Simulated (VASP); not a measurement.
# BN (P6_3/mmc) in VASP: settings compared, part 2 of 3

VASP 6.6.1. Earlier steps stand in the parts before.

### Step 3. Electric field gradients, LDA

INCAR reads:

```
SYSTEM = BN
  ALGO = Normal
  EDIFF = 1E-8
  ENCUT = 520
  GGA = CA
  GGA_COMPAT = .False.
  ISIF = 2
  ISMEAR = -1
  LASPH = .True.
  LCHARG = .False.
  LEFG = .True.
  LREAL = .False.
  LWAVE = .False.
  NBANDS = 16
  NELM = 120
  PREC = Accurate
  SIGMA = 0.02
```

KPOINTS reads:

```
k-points
0
Gamma
  13 13 5
  0 0 0
```

POSCAR reads:

```
BN
1.0
    2.5400000000      0.0000000000      0.0000000000
   -1.2700000000      2.1997045256      0.0000000000
    0.0000000000      0.0000000000      6.5980000000
B N
2 2
Direct
    0.3333333333      0.6666666667      0.2500000000
    0.6666666667      0.3333333333      0.7500000000
    0.3333333333      0.6666666667      0.7500000000
    0.6666666667      0.3333333333      0.2500000000
```

Potentials or basis: VASP PAW LDA potentials, release 64 (B, N).

The run is started by

```bash
$ cat potpaw_LDA.64/B/POTCAR potpaw_LDA.64/N/POTCAR > POTCAR
$ mpirun -np 1 vasp_std > vasp.out
```

OUTCAR:

```text
SYSTEM = BN
   EDIFF = 1E-8
   ENCUT = 520
   GGA = CA
   ISIF = 2
   ISMEAR = -1
   LASPH = .True.
   LREAL = .False.
   NELM = 120
   PREC = Accurate

 ion  position               nearest neighbor table
   1  0.333  0.667  0.250-   4 1.47   4 1.47   4 1.47
   2  0.667  0.333  0.750-   3 1.47   3 1.47   3 1.47
   3  0.333  0.667  0.750-   2 1.47   2 1.47   2 1.47
   4  0.667  0.333  0.250-   1 1.47   1 1.47   1 1.47

  LATTYP: Found a hexagonal cell.
 ALAT       =     2.5400000000
 C/A-ratio  =     2.5976377953

  Lattice vectors:

 A1 = (   2.5400000000,   0.0000000000,   0.0000000000)
 A2 = (  -1.2700000000,   2.1997045256,   0.0000000000)
 A3 = (   0.0000000000,   0.0000000000,   6.5980000000)

Analysis of symmetry for initial positions (statically):
=====================================================================
 Subroutine PRICEL returns:
 Original cell was already a primitive cell.

 Routine SETGRP: Setting up the symmetry group for a
 hexagonal supercell.

 Subroutine GETGRP returns: Found 24 space group operations
 (whereof 12 operations were pure point group operations)
 out of a pool of 24 trial point group operations.

The static configuration has the point symmetry D_3d.
 The point group associated with its full space group is D_6h.

Analysis of symmetry for dynamics (positions and initial velocities):
=====================================================================
 Subroutine PRICEL returns:
 Original cell was already a primitive cell.

 Routine SETGRP: Setting up the symmetry group for a
 hexagonal supercell.

 Subroutine GETGRP returns: Found 24 space group operations
 (whereof 12 operations were pure point group operations)
 out of a pool of 24 trial point group operations.

The dynamic configuration has the point symmetry D_3d.
 The point group associated with its full space group is D_6h.

 Subroutine INISYM returns: Found 24 space group operations
 (whereof 12 operations are pure point group operations),
 and found     1 'primitive' translations

----------------------------------------------------------------------------------------

                                     Primitive cell

  volume of cell :      36.8647

  direct lattice vectors                    reciprocal lattice vectors
     2.540000000  0.000000000  0.000000000     0.393700787  0.227303256  0.000000000
    -1.270000000  2.199704526  0.000000000     0.000000000  0.454606511  0.000000000
     0.000000000  0.000000000  6.598000000     0.000000000  0.000000000  0.151561079

  length of vectors
     2.540000000  2.540000000  6.598000000     0.454606511  0.454606511  0.151561079

  position of ions in fractional coordinates (direct lattice)
     0.333333333  0.666666667  0.250000000
     0.666666667  0.333333333  0.750000000
     0.333333333  0.666666667  0.750000000
     0.666666667  0.333333333  0.250000000

  ion indices of the primitive-cell ions
[... 92 lines left out ...]
   ISMEAR =    -1;   SIGMA  =   0.02  broadening in eV -4-tet -1-fermi 0-gaus
   EFERMI_NEDOS =   21; number of points for ismear=-14 and -15
   IALGO  =     38    algorithm
   IMIX   =      4    mixing-type and parameters
     AMIX     =   0.40;   BMIX     =  1.00
     AMIX_MAG =   1.60;   BMIX_MAG =  1.00
  volume/ion in A,a.u.               =       9.22        62.19
  Fermi-wavevector in a.u.,A,eV,Ry     =   1.239495  2.342305 20.903274  1.536347
  Thomas-Fermi vector in A             =   2.373976
   LORBIT       =      0    0 simple, 1 ext, 2 COOP (PROOUT), +10 PAW based schemes
   GGA     = CA    functional components
   LHFCALC =     F    Hartree Fock is set to
   AEXX    =    0.0000 exact exchange contribution
   IVDW    =     0    specifies the selected vdW correction
   LEPSILON=     F    determine dielectric tensor
   LRPA    =     F    only Hartree local field effects (RPA)
 non-spin polarized calculation
  energy-cutoff  :      520.00
  volume of cell :       36.86
 maximum number of plane-waves:      1007
 NGX is ok and might be reduce to    20

 number of electron      16.0000003 magnetization

 Free energy of the ion-electron system (eV)
  ---------------------------------------------------
  ext. energy  EPLUGINS =         0.00000000
  ---------------------------------------------------
  free energy    TOTEN  =       -38.48858208 eV

  energy without entropy =      -38.48858208  energy(sigma->0) =      -38.48858208

 E-fermi :   2.4770     XC(G=0): -10.4704

 val. band max:        2.0625806112   @ k =   0.3077   0.3077   0.0000
 cond. band min:       6.0765767040   @ k =   0.4615   0.0769   0.0000
 fundamental gap:      4.0139960928
 Fermi energy:         2.4769642821

 k-point     1 :       0.0000    0.0000    0.0000
  band No.  band energies     occupation
      1     -15.3333      2.00000
      2     -14.9982      2.00000
      3      -4.1380      2.00000
      4      -1.8241      2.00000
      5       0.6255      2.00000
      6       0.6255      2.00000
[... 433 lines left out ...]
      3      -3.3491      2.00000
      4      -1.5700      2.00000
      5      -1.0260      2.00000
      6      -0.9754      2.00000
[... 8 lines left out ...]
     15      14.9161      0.00000
     16      15.0213      0.00000

 [... further k-points ...]

------------------------ aborting loop because EDIFF is reached ----------------------------------------

  FORCE on cell =-STRESS in cart. coord.  units (eV):
  Direction    XX          YY          ZZ          XY          YZ          ZX
  --------------------------------------------------------------------------------------
  -------------------------------------------------------------------------------------
  Total       -4.6385099     -4.6385099     -0.1490476      0.0000000      0.0000000      0.0000000
  in kB     -201.5945077   -201.5945077     -6.4777641      0.0000000      0.0000000      0.0000000
  external PRESSURE =    -136.5555932 kB  Pullay stress =       0.0000000 kB

 VOLUME and BASIS-vectors are now :
 -----------------------------------------------------------------------------
  energy-cutoff  :      520.00
  volume of cell :       36.86
      direct lattice vectors                 reciprocal lattice vectors
     2.540000000  0.000000000  0.000000000     0.393700787  0.227303256  0.000000000
    -1.270000000  2.199704526  0.000000000     0.000000000  0.454606511  0.000000000
     0.000000000  0.000000000  6.598000000     0.000000000  0.000000000  0.151561079

 POSITION                                       TOTAL-FORCE (eV/Angst)
 -----------------------------------------------------------------------------------
     -0.00000      1.46647      1.64950         0.000000      0.000000      0.000000
      1.27000      0.73323      4.94850        -0.000000     -0.000000      0.000000
     -0.00000      1.46647      4.94850        -0.000000      0.000000      0.000000
      1.27000      0.73323      1.64950        -0.000000     -0.000000      0.000000
 -----------------------------------------------------------------------------------
    total drift:                               -0.000000      0.000000      0.000000

  FREE ENERGIE OF THE ION-ELECTRON SYSTEM (eV)
  ---------------------------------------------------
  free  energy   TOTEN  =       -38.4885820756 eV

  energy  without entropy=      -38.4885820756  energy(sigma->0) =      -38.48858208

 Electric field gradients (V/A^2)
---------------------------------------------------------------------
 ion       V_xx      V_yy      V_zz      V_xy      V_xz      V_yz
---------------------------------------------------------------------
   1     -17.047   -17.047    34.095    -0.000    -0.000     0.000
   2     -17.047   -17.047    34.095    -0.000     0.000    -0.000
   3      -0.884    -0.884     1.768     0.001    -0.000     0.000
   4      -0.884    -0.884     1.768     0.001     0.000    -0.000
---------------------------------------------------------------------

 Electric field gradients after diagonalization (V/A^2)
 (convention: |V_zz| > |V_xx| > |V_yy|)
----------------------------------------------------------------------
 ion       V_xx      V_yy      V_zz     asymmetry (V_yy - V_xx)/ V_zz
----------------------------------------------------------------------
   1     -17.047   -17.047    34.095       0.000
   2     -17.047   -17.047    34.095       0.000
   3      -0.885    -0.883     1.768       0.001
   4      -0.885    -0.883     1.768       0.001
----------------------------------------------------------------------

           NMR quadrupolar parameters

 Cq : quadrupolar parameter    Cq=e*Q*V_zz/h
 eta: asymmetry parameters     (V_yy - V_xx)/ V_zz
 Q  : nuclear electric quadrupole moment in mb (millibarn)
----------------------------------------------------------------------
 ion       Cq(MHz)       eta       Q (mb)
----------------------------------------------------------------------
   1       0.082       0.000       1.000
   2       0.082       0.000       1.000
   3       0.004       0.001       1.000
   4       0.004       0.001       1.000
----------------------------------------------------------------------
```

OSZICAR:

```text
N       E                     dE             d eps       ncg     rms          rms(c)
DAV:   1     0.408375584514E+02    0.40838E+02   -0.79841E+03  2016   0.926E+02
DAV:   2    -0.392560060844E+02   -0.80094E+02   -0.72999E+02  2856   0.203E+02
DAV:   3    -0.421134400380E+02   -0.28574E+01   -0.28425E+01  2632   0.371E+01
DAV:   4    -0.421287590146E+02   -0.15319E-01   -0.15316E-01  2536   0.316E+00
DAV:   5    -0.421288929488E+02   -0.13393E-03   -0.13393E-03  2592   0.283E-01    0.107E+01
DAV:   6    -0.388959012918E+02    0.32330E+01   -0.55679E+00  2448   0.176E+01    0.458E+00
DAV:   7    -0.386025641603E+02    0.29334E+00   -0.41936E-01  2736   0.444E+00    0.290E+00
DAV:   8    -0.384948849970E+02    0.10768E+00   -0.27056E-01  2664   0.343E+00    0.501E-01
DAV:   9    -0.384885801905E+02    0.63048E-02   -0.16834E-02  2288   0.993E-01    0.172E-01
DAV:  10    -0.384885675071E+02    0.12683E-04   -0.76909E-04  2768   0.203E-01    0.260E-02
DAV:  11    -0.384885821693E+02   -0.14662E-04   -0.23384E-05  2432   0.396E-02    0.151E-02
DAV:  12    -0.384885820754E+02    0.93858E-07   -0.50829E-06  2504   0.154E-02    0.106E-03
DAV:  13    -0.384885820691E+02    0.62444E-08   -0.21027E-07  2672   0.304E-03    0.582E-04
DAV:  14    -0.384885820756E+02   -0.64299E-08   -0.43031E-09  1880   0.516E-04
   1 F= -.38488582E+02 E0= -.38488582E+02  d E =-.137164E-10
```

Wall time 27 s (1 thread of Intel Xeon (Emerald Rapids), shared host); peak memory 0.15 GiB.

What came out:

- Free energy: -38.4886 eV
- Pressure: -13.7 GPa
- Band gap on the k mesh: 4.01 eV (least direct gap 4.37 eV)
- Largest electric field gradient by atom: B +34.1; N +1.8 V/Å²

Stress tensor (GPa, compression positive):
```
-20.16   0.00   0.00
  0.00 -20.16   0.00
  0.00   0.00  -0.65
```

Electric field gradients, principal values (V/Å²):
```csv
atom,least,middle,greatest (by size)
1 B,-17.047,-17.047,34.095
2 B,-17.047,-17.047,34.095
3 N,-0.883,-0.885,1.768
4 N,-0.883,-0.885,1.768
```

Caveat: the stress differs along the axes, from -20 to -1 GPa; without QUAD_EFG the Cq values of the log hold for a quadrupole moment of 1 mb, not for the nuclei.

### Step 4. Electric field gradients, PBEsol

INCAR reads:

```
SYSTEM = BN
PREC = Accurate ; ENCUT = 520
EDIFF = 1E-8 ; ISMEAR = -1
SIGMA = 0.02 ; LREAL = .False.
LASPH = .True. ; NELM = 120
ALGO = Normal ; ISIF = 2
LWAVE = .False. ; LCHARG = .False.
GGA = PS ; LEFG = .True.
NBANDS = 16 ; GGA_COMPAT = .False.
```

KPOINTS reads:

```
regular mesh
0
Gamma
  13 13 5
  0 0 0
```

POSCAR is that of step 3.

Potentials or basis: VASP PAW PBE potentials, release 64 (B, N).

The run is started by

```bash
$ cat potpaw_PBE.64/B/POTCAR potpaw_PBE.64/N/POTCAR > POTCAR
$ mpirun -np 1 vasp_std > vasp.out
```

OUTCAR:

```text
SYSTEM = BN
   PREC = Accurate
   ENCUT = 520
   EDIFF = 1E-8
   ISMEAR = -1
   LREAL = .False.
   LASPH = .True.
   NELM = 120
   ISIF = 2
   GGA = PS

 ion  position               nearest neighbor table
   1  0.333  0.667  0.250-   4 1.47   4 1.47   4 1.47
   2  0.667  0.333  0.750-   3 1.47   3 1.47   3 1.47
   3  0.333  0.667  0.750-   2 1.47   2 1.47   2 1.47
   4  0.667  0.333  0.250-   1 1.47   1 1.47   1 1.47

  LATTYP: Found a hexagonal cell.
 ALAT       =     2.5400000000
 C/A-ratio  =     2.5976377953

[... 686 lines left out ...]
---------------------------------------------------------------------
 ion       V_xx      V_yy      V_zz      V_xy      V_xz      V_yz
---------------------------------------------------------------------
   1     -16.858   -16.858    33.716     0.000    -0.000     0.000
   2     -16.858   -16.858    33.716     0.000     0.000    -0.000
   3       0.273     0.271    -0.544    -0.001    -0.000     0.000
   4       0.273     0.271    -0.544    -0.001     0.000    -0.000
---------------------------------------------------------------------

 Electric field gradients after diagonalization (V/A^2)
 (convention: |V_zz| > |V_xx| > |V_yy|)
----------------------------------------------------------------------
 ion       V_xx      V_yy      V_zz     asymmetry (V_yy - V_xx)/ V_zz
----------------------------------------------------------------------
   1     -16.858   -16.858    33.716       0.000
   2     -16.858   -16.858    33.716       0.000
   3       0.273     0.271    -0.544       0.004
   4       0.273     0.271    -0.544       0.004
----------------------------------------------------------------------

           NMR quadrupolar parameters

 Cq : quadrupolar parameter    Cq=e*Q*V_zz/h
 eta: asymmetry parameters     (V_yy - V_xx)/ V_zz
 Q  : nuclear electric quadrupole moment in mb (millibarn)
----------------------------------------------------------------------
 ion       Cq(MHz)       eta       Q (mb)
----------------------------------------------------------------------
   1       0.082       0.000       1.000
   2       0.082       0.000       1.000
   3      -0.001       0.004       1.000
   4      -0.001       0.004       1.000
----------------------------------------------------------------------
```

Wall time 25 s (1 thread of Intel Xeon 8481C, shared host); peak memory 0.16 GiB.

Results:

* Free energy: -36.5213 eV
* Pressure: -9.0 GPa
* Band gap on the k mesh: 4.11 eV (least direct gap 4.46 eV)
* Largest electric field gradient by atom: B +33.7; N -0.5 V/Å²

Electric field gradients, principal values (V/Å²):
| atom | least | middle | greatest (by size) |
| --- | --- | --- | --- |
| 1 B | -16.858 | -16.858 | 33.716 |
| 2 B | -16.858 | -16.858 | 33.716 |
| 3 N | 0.271 | 0.273 | -0.544 |
| 4 N | 0.271 | 0.273 | -0.544 |

Caveat: the stress differs along the axes, from -14 to 1 GPa; without QUAD_EFG the Cq values of the log hold for a quadrupole moment of 1 mb, not for the nuclei; the PAW data sets were made with another functional, which shifts forces and pressure a little; this functional lacks dispersion, which binds layers or chains, so the pressure and a relaxed spacing across them are unreliable. A k mesh can miss the band edges.

(Continued in part 3 of 3.)
